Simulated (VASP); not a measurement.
Write the native input for VASP 6.6.1 that does the following.

```
Task                      : relaxation of the atoms
Functional                : PBEsol
Potentials or basis       : VASP PAW PBE potentials, release 64 (Si, O)
Cutoff                    : 520 eV
k mesh                    : 9 × 9 × 1
Occupations               : gaussian, width 0.05 eV
Spin                      : collinear spin, ferromagnetic start
Starting moments          : [0.0, 0.0, 0.0, 0.0, 0.0, 0.0, 2.0] μB
Dipole correction         : yes
Atoms held fixed (from 0) : [0, 1, 2]
Further INCAR settings    : ALGO = Normal; EDIFF = 1e-06; IBRION = 2; EDIFFG = -0.03; NSW = 90
```

The structure of Si6O lies in POSCAR:

```
Si6O
1.0
    3.8417168278      0.0000000000      0.0000000000
   -1.9208584139      3.3270243670      0.0000000000
    0.0000000000      0.0000000000     26.0576844733
Si O
6 1
Selective dynamics
Direct
    0.3333333333      0.6666666667      0.3261993601  F F F
    0.0000000000      0.0000000000      0.3562936366  F F F
    0.0000000000      0.0000000000      0.4465764664  F F F
    0.6666666667      0.3333333333      0.4759187077  T T T
    0.6666666667      0.3333333333      0.5684832977  T T T
    0.3333333333      0.6666666667      0.5943515468  T T T
    0.3333333333      0.6666666667      0.6626615304  T T T
```

One way to write it, as run:

INCAR

```
SYSTEM = Si6O
ALGO = Normal ; DIPOL = 0.5 0.5 0.490
EDIFF = 1E-6 ; EDIFFG = -0.03
ENCUT = 520 ; GGA = PS
IBRION = 2 ; IDIPOL = 3
ISIF = 2 ; ISMEAR = 0
ISPIN = 2 ; KPAR = 4
LASPH = .TRUE. ; LCHARG = .FALSE.
LDIPOL = .TRUE. ; LORBIT = 11
LREAL = .FALSE. ; LWAVE = .FALSE.
MAGMOM = 0 0 0 0 0 0 2 ; NELM = 150
NSW = 90 ; PREC = Accurate
SIGMA = 0.05
```

KPOINTS

```
k-points
0
G
  9 9 1
  0 0 0
```

Potentials or basis: VASP PAW PBE potentials, release 64 (Si, O).

The run is started by

```bash
$ cat potpaw_PBE.64/Si/POTCAR potpaw_PBE.64/O/POTCAR > POTCAR
$ mpirun -np 4 vasp_std > vasp.out
```

Results of the run:

The energy gained by relaxing is 107.4 meV/atom. The ionic steps are 22. The band gap on the k mesh is zero (filled and empty bands overlap). The net moment is 0.00 μB per cell and the valence electrons inside the program's atomic spheres are Si 1.65, 1.68, 1.67, 1.69, 1.66, 1.70; O 4.93.

It took 16 min on 4 MPI ranks on Intel(R) Xeon(R) 6975P-C (Granite Rapids) (shared host), peak memory 0.64 GiB a rank.
